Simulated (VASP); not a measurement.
MgO, 2 atoms in the cell. Symmetry: Fm-3m, No. 225, cubic system. Conventional cell: a = 4.212 Å, b = 4.212 Å, c = 4.212 Å, α = 90.00°, β = 90.00°, γ = 90.00°. Within 2.8 Å of Mg (site symmetry m-3m) lie 6 O at 2.11 Å. O (site symmetry m-3m) has 6 Mg at 2.11 Å within 2.8 Å. 

* Program: VASP 6.6.1
* Task: single point
* Functional: LDA
* Potentials or basis: VASP PAW LDA potentials, release 64 (Mg_sv, O)
* Cutoff: 840 eV
* k mesh: 8 × 8 × 8
* Occupations: fermi-dirac, width 0.02 eV
* Spin: no spin polarisation
* Dipole correction: no
* Further INCAR settings: ALGO = Normal; EDIFF = 1e-06; NBANDS = 15

Potentials or basis: VASP PAW LDA potentials, release 64 (Mg_sv, O).

Run with:

```sh
$ cat potpaw_LDA.64/Mg_sv/POTCAR potpaw_LDA.64/O/POTCAR > POTCAR
$ mpirun -np 1 vasp_std > vasp.out
```

Hardware: 1 thread of Intel(R) Xeon(R) Platinum 8488C (Sapphire Rapids), with other jobs on the host.

Question: How long does it take, and how much memory?

Answer: Run time: 8.5 s on 1 thread of Intel(R) Xeon(R) Platinum 8488C (Sapphire Rapids), with other jobs on the host, peak memory 0.14 GiB. Counts: scf iterations 12, k points 29.
